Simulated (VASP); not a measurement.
# GaN (F-43m) in VASP: relaxation of cell and atoms with PBE

Aim: the relaxation of cell and atoms of GaN with PBE.

Everything below comes from runs of VASP 6.6.1. Logs are shortened: lines on timing, memory, paths and dates and some standing lists are left out, and cuts for length are marked.

### 1 The cell of the first run

Symmetry: F-43m, No. 216, cubic system. Conventional cell: a = 4.507 Å, b = 4.507 Å, c = 4.507 Å, α = 90.00°, β = 90.00°, γ = 90.00°. Within 2.6 Å of Ga (site symmetry -43m) lie 4 N at 1.95 Å. N (site symmetry -43m) has 4 Ga at 1.95 Å within 2.6 Å.

### 2 Relaxation of cell and atoms, PBE

Input file INCAR:

```
ALGO = Normal
EDIFF = 1E-7
EDIFFG = -0.002
ENCUT = 600
GGA = PE
GGA_COMPAT = F
IBRION = 2
ISIF = 3
ISMEAR = 0
LASPH = T
LCHARG = F
LREAL = F
LWAVE = F
NELM = 120
NELMIN = 4
NSW = 100
PREC = Accurate
SIGMA = 0.02
```

Input file KPOINTS:

```
k-points
0
Gamma
  10 10 10
```

Input file POSCAR:

```
GaN
1.0
    0.0000000000      2.2535006100      2.2535006100
    2.2535006100      0.0000000000      2.2535006100
    2.2535006100      2.2535006100      0.0000000000
Ga N
1 1
Direct
    0.0000000000      0.0000000000      0.0000000000
    0.2500000000      0.2500000000      0.2500000000
```

Potentials or basis: VASP PAW PBE potentials, release 64 (Ga_d, N).

The run is started by

```sh
cat potpaw_PBE.64/Ga_d/POTCAR potpaw_PBE.64/N/POTCAR > POTCAR
mpirun -np 1 vasp_std > vasp.out
```

OUTCAR:

```text
EDIFF = 1E-7
   EDIFFG = -0.002
   ENCUT = 600
   GGA = PE
   IBRION = 2
   ISIF = 3
   ISMEAR = 0
   LASPH = T
   LREAL = F
   NELM = 120
   NELMIN = 4
   NSW = 100
   PREC = Accurate

 ion  position               nearest neighbor table
   1  0.000  0.000  0.000-   2 1.95   2 1.95   2 1.95   2 1.95
   2  0.250  0.250  0.250-   1 1.95   1 1.95   1 1.95   1 1.95

  LATTYP: Found a face centered cubic cell.
 ALAT       =     4.5070012200

  Lattice vectors:

 A1 = (   0.0000000000,   2.2535006100,   2.2535006100)
 A2 = (   2.2535006100,   0.0000000000,   2.2535006100)
 A3 = (   2.2535006100,   2.2535006100,   0.0000000000)

Analysis of symmetry for initial positions (statically):
=====================================================================
 Subroutine PRICEL returns:
 Original cell was already a primitive cell.

 Routine SETGRP: Setting up the symmetry group for a
 face centered cubic supercell.

 Subroutine GETGRP returns: Found 24 space group operations
 (whereof 24 operations were pure point group operations)
 out of a pool of 48 trial point group operations.

The static configuration has the point symmetry T_d .

Analysis of symmetry for dynamics (positions and initial velocities):
=====================================================================
 Subroutine PRICEL returns:
 Original cell was already a primitive cell.

 Routine SETGRP: Setting up the symmetry group for a
 face centered cubic supercell.

 Subroutine GETGRP returns: Found 24 space group operations
 (whereof 24 operations were pure point group operations)
 out of a pool of 48 trial point group operations.

The dynamic configuration has the point symmetry T_d .

 Subroutine INISYM returns: Found 24 space group operations
 (whereof 24 operations are pure point group operations),
 and found     1 'primitive' translations

----------------------------------------------------------------------------------------

                                     Primitive cell

  volume of cell :      22.8877

  direct lattice vectors                    reciprocal lattice vectors
     0.000000000  2.253500610  2.253500610    -0.221877020  0.221877020  0.221877020
     2.253500610  0.000000000  2.253500610     0.221877020 -0.221877020  0.221877020
     2.253500610  2.253500610  0.000000000     0.221877020  0.221877020 -0.221877020

  length of vectors
     3.186931125  3.186931125  3.186931125     0.384302272  0.384302272  0.384302272

  position of ions in fractional coordinates (direct lattice)
     0.000000000  0.000000000  0.000000000
     0.250000000  0.250000000  0.250000000

  ion indices of the primitive-cell ions
   primitive index   ion index
                 1           1
                 2           2

----------------------------------------------------------------------------------------

 KPOINTS: k-points

Automatic generation of k-mesh.
 Grid dimensions read from file:
 generate k-points for:   10   10   10

 Generating k-lattice:

  Cartesian coordinates                     Fractional coordinates (reciprocal lattice)
    -0.022187702  0.022187702  0.022187702     0.100000000  0.000000000  0.000000000
     0.022187702 -0.022187702  0.022187702     0.000000000  0.100000000  0.000000000
     0.022187702  0.022187702 -0.022187702     0.000000000  0.000000000  0.100000000

  Length of vectors
     0.038430227  0.038430227  0.038430227

  Shift w.r.t. Gamma in fractional coordinates (k-lattice)
     0.000000000  0.000000000  0.000000000

 Subroutine IBZKPT returns following result:
 ===========================================

 Found     47 irreducible k-points:

 Following reciprocal coordinates:
            Coordinates               Weight
  0.000000  0.000000  0.000000      1.000000
  0.100000  0.000000  0.000000      8.000000
  0.200000  0.000000  0.000000      8.000000
  0.300000  0.000000  0.000000      8.000000
  0.400000  0.000000  0.000000      8.000000
  0.500000  0.000000  0.000000      4.000000
[... 16 lines left out ...]
  0.300000  0.300000  0.000000      6.000000
  0.400000  0.300000  0.000000     24.000000
 [... further k-points ...]
   k-points           NKPTS =     47   k-points in BZ     NKDIM =     47   number of bands    NBANDS=     13
   number of dos      NEDOS =    301   number of ions     NIONS =      2
   total plane-waves  NPLWV =  21952
   dimension x,y,z NGX =    28 NGY =   28 NGZ =   28
   dimension x,y,z NGXF=    56 NGYF=   56 NGZF=   56
   ions per type =               1   1
   NGX,Y,Z   is equivalent  to a cutoff of  14.61, 14.61, 14.61 a.u.
   NGXF,Y,Z  is equivalent  to a cutoff of  29.21, 29.21, 29.21 a.u.
 SYSTEM =  unknown system
   PREC   = accura    normal or accurate (medium, high low for compatibility)
   ISTART =      0    job   : 0-new  1-cont  2-samecut
   ICHARG =      2    charge: 1-file 2-atom 10-const
   ISPIN  =      1    spin polarized calculation?
   LNONCOLLINEAR =      F non collinear calculations
   LSORBIT =      F    spin-orbit coupling
   LASPH  =      T    aspherical Exc in radial PAW
   ENCUT  =  600.0 eV  44.10 Ry    6.64 a.u.   6.37  6.37  6.37*2*pi/ulx,y,z
   NELM   =    120;   NELMIN=  4; NELMDL= -5     # of ELM steps
   EDIFF  = 0.1E-06   stopping-criterion for ELM
   LREAL  =      F    real-space projection
   EDIFFG = -.2E-02   stopping-criterion for IOM
   NSW    =    100    number of steps for IOM
   IBRION =      2    ionic relax: 0-MD 1-quasi-New 2-CG
   NFREE  =      1    steps in history (QN), initial steepest desc. (CG)
   ISIF   =      3    stress and relaxation
   ISYM   =      2    0-nonsym 1-usesym 2-fastsym
   POTIM  = 0.5000    time-step for ionic-motion
   TEBEG  =    0.0;   TEEND  =   0.0 temperature during run
   PSTRESS=    0.0 pullay stress
   NELECT =      18.0000    total number of electrons
   NUPDOWN=      -1.0000    fix difference up-down
   EMIN   =  10.00;   EMAX   =-10.00  energy-range for DOS
   EFERMI =   0.00;   METHOD = LEGACY
   ISMEAR =     0;   SIGMA  =   0.02  broadening in eV -4-tet -1-fermi 0-gaus
   EFERMI_NEDOS =   21; number of points for ismear=-14 and -15
   IALGO  =     38    algorithm
   IMIX   =      4    mixing-type and parameters
     AMIX     =   0.40;   BMIX     =  1.00
     AMIX_MAG =   1.60;   BMIX_MAG =  1.00
  volume/ion in A,a.u.               =      11.44        77.23
  Fermi-wavevector in a.u.,A,eV,Ry     =   1.511117  2.855596 31.068543  2.283473
  Thomas-Fermi vector in A             =   2.621216
   LORBIT       =      0    0 simple, 1 ext, 2 COOP (PROOUT), +10 PAW based schemes
   GGA     = PE    functional components
   LHFCALC =     F    Hartree Fock is set to
   AEXX    =    0.0000 exact exchange contribution
   IVDW    =     0    specifies the selected vdW correction
   LEPSILON=     F    determine dielectric tensor
   LRPA    =     F    only Hartree local field effects (RPA)
 conjugate gradient relaxation of ions
 non-spin polarized calculation
 Gauss-broadening in eV      SIGMA  =   0.02
  energy-cutoff  :      600.00
  volume of cell :       22.89
 maximum number of plane-waves:       785
 NGX is ok and might be reduce to    28

--------------------------------------- Ionic step        1  -------------------------------------------

 number of electron      18.0000005 magnetization

 Free energy of the ion-electron system (eV)
  ---------------------------------------------------
  ext. energy  EPLUGINS =         0.00000000
  ---------------------------------------------------
  free energy    TOTEN  =       -12.14468310 eV

  energy without entropy =      -12.14468310  energy(sigma->0) =      -12.14468310

------------------------ aborting loop because EDIFF is reached ----------------------------------------

  FORCE on cell =-STRESS in cart. coord.  units (eV):
  Direction    XX          YY          ZZ          XY          YZ          ZX
  --------------------------------------------------------------------------------------
  -------------------------------------------------------------------------------------
  Total        0.7033558      0.7033558      0.7033558      0.0000000      0.0000000     -0.0000000
  in kB       49.2359818     49.2359818     49.2359818      0.0000000      0.0000000     -0.0000000
  external PRESSURE =      49.2359818 kB  Pullay stress =       0.0000000 kB

 VOLUME and BASIS-vectors are now :
 -----------------------------------------------------------------------------
  energy-cutoff  :      600.00
  volume of cell :       22.89
      direct lattice vectors                 reciprocal lattice vectors
     0.000000000  2.253500610  2.253500610    -0.221877020  0.221877020  0.221877020
     2.253500610  0.000000000  2.253500610     0.221877020 -0.221877020  0.221877020
     2.253500610  2.253500610  0.000000000     0.221877020  0.221877020 -0.221877020
[... 37 lines left out ...]
 POSITION                                       TOTAL-FORCE (eV/Angst)
 -----------------------------------------------------------------------------------
      2.29173      2.29173      4.58347         0.000000      0.000000      0.000000
      1.14587      1.14587      1.14587        -0.000000     -0.000000     -0.000000
 -----------------------------------------------------------------------------------
    total drift:                                0.000000      0.000000      0.000000

  FREE ENERGIE OF THE ION-ELECTRON SYSTEM (eV)
  ---------------------------------------------------
  free  energy   TOTEN  =       -12.1475524075 eV

  energy  without entropy=      -12.1475524075  energy(sigma->0) =      -12.14755241

--------------------------------------- Ionic step        3  -------------------------------------------

 number of electron      18.0000002 magnetization

 Free energy of the ion-electron system (eV)
  ---------------------------------------------------
  ext. energy  EPLUGINS =         0.00000000
  ---------------------------------------------------
  free energy    TOTEN  =       -12.15415254 eV

  energy without entropy =      -12.15415254  energy(sigma->0) =      -12.15415254

 E-fermi :   5.1648     XC(G=0): -11.5217

 val. band max:        4.9886267202   @ k =   0.0000   0.0000   0.0000
 cond. band min:       6.5368827333   @ k =   0.0000   0.0000   0.0000
 fundamental gap:      1.5482560132
 Fermi energy:         5.1648483984

 k-point     1 :       0.0000    0.0000    0.0000
  band No.  band energies     occupation
      1     -10.7162      2.00000
      2      -8.4342      2.00000
      3      -8.4342      2.00000
      4      -8.4342      2.00000
      5      -8.1412      2.00000
      6      -8.1412      2.00000
      7       4.9886      2.00000
      8       4.9886      2.00000
      9       4.9886      2.00000
     10       6.5369      0.00000
     11      15.1196      0.00000
     12      15.1196      0.00000
     13      15.1196      0.00000

 k-point     2 :       0.1000    0.0000    0.0000
  band No.  band energies     occupation
      1     -10.6126      2.00000
      2      -8.4216      2.00000
      3      -8.4216      2.00000
      4      -8.3931      2.00000
      5      -8.1423      2.00000
      6      -8.1423      2.00000
      7       3.8780      2.00000
      8       4.8858      2.00000
      9       4.8858      2.00000
     10       7.4165      0.00000
     11      14.6241      0.00000
[... 339 lines left out ...]
 k-point    24 :       0.4000    0.3000    0.0000
  band No.  band energies     occupation
      1      -9.8381      2.00000
      2      -8.3103      2.00000
      3      -8.2277      2.00000
      4      -8.2275      2.00000
      5      -8.0852      2.00000
      6      -7.1845      2.00000
      7       0.0288      2.00000
      8       2.6000      2.00000
      9       2.9142      2.00000
     10       9.4037      0.00000
     11      11.9352      0.00000
     12      15.6607      0.00000
     13      17.6057      0.00000

 [... further k-points ...]

------------------------ aborting loop because EDIFF is reached ----------------------------------------

  FORCE on cell =-STRESS in cart. coord.  units (eV):
  Direction    XX          YY          ZZ          XY          YZ          ZX
  --------------------------------------------------------------------------------------
  -------------------------------------------------------------------------------------
  Total       -0.0025866     -0.0025866     -0.0025866     -0.0000000      0.0000000     -0.0000000
  in kB       -0.1761902     -0.1761902     -0.1761902     -0.0000000      0.0000000     -0.0000000
  external PRESSURE =      -0.1761902 kB  Pullay stress =       0.0000000 kB

 VOLUME and BASIS-vectors are now :
 -----------------------------------------------------------------------------
  energy-cutoff  :      600.00
  volume of cell :       23.52
      direct lattice vectors                 reciprocal lattice vectors
    -0.000000000  2.274102386  2.274102386    -0.219866970  0.219866970  0.219866970
     2.274102386  0.000000000  2.274102386     0.219866970 -0.219866970  0.219866970
     2.274102386  2.274102386  0.000000000     0.219866970  0.219866970 -0.219866970

 POSITION                                       TOTAL-FORCE (eV/Angst)
 -----------------------------------------------------------------------------------
      0.00000      0.00000      0.00000        -0.000000     -0.000000      0.000000
      1.13705      1.13705      1.13705         0.000000      0.000000     -0.000000
 -----------------------------------------------------------------------------------
    total drift:                                0.000000      0.000000      0.000000

  FREE ENERGIE OF THE ION-ELECTRON SYSTEM (eV)
  ---------------------------------------------------
  free  energy   TOTEN  =       -12.1541525356 eV

  energy  without entropy=      -12.1541525356  energy(sigma->0) =      -12.15415254

 reached required accuracy - stopping structural energy minimisation
```

Wall time 84 s (1 thread of Intel Xeon (Emerald Rapids), shared host); peak memory 0.17 GiB.

Results:

| Item | Value |
| --- | --- |
| Free energy | -12.1542 eV |
| Relaxed volume | 11.76 Å³/atom |
| Relaxed cell | a = 3.216 Å, b = 3.216 Å, c = 3.216 Å, α = 60.00°, β = 60.00°, γ = 60.00° |
| Space group after relaxing (to 0.1 Å) | F-43m (No. 216) |
| Energy gained by relaxing | 4.7 meV/atom |
| Ionic steps | 3 |
| Pressure after relaxing | 0.0 GPa |
| Band gap on the k mesh | 1.55 eV |

The path:
```
step  energy change (eV)  largest force (eV/Å)  pressure (GPa)  volume (Å³)
   1              0.0000                0.0000            4.92        22.89
   2             -0.0029                0.0000           -3.73        24.07
   3             -0.0095                0.0000           -0.02        23.52
```

Final structure:
```
Ga N
1.0
     0.00000    2.27410    2.27410
     2.27410    0.00000    2.27410
     2.27410    2.27410    0.00000
Ga N
1 1
Direct
  0.00000 0.00000 0.00000
  0.25000 0.25000 0.25000
```
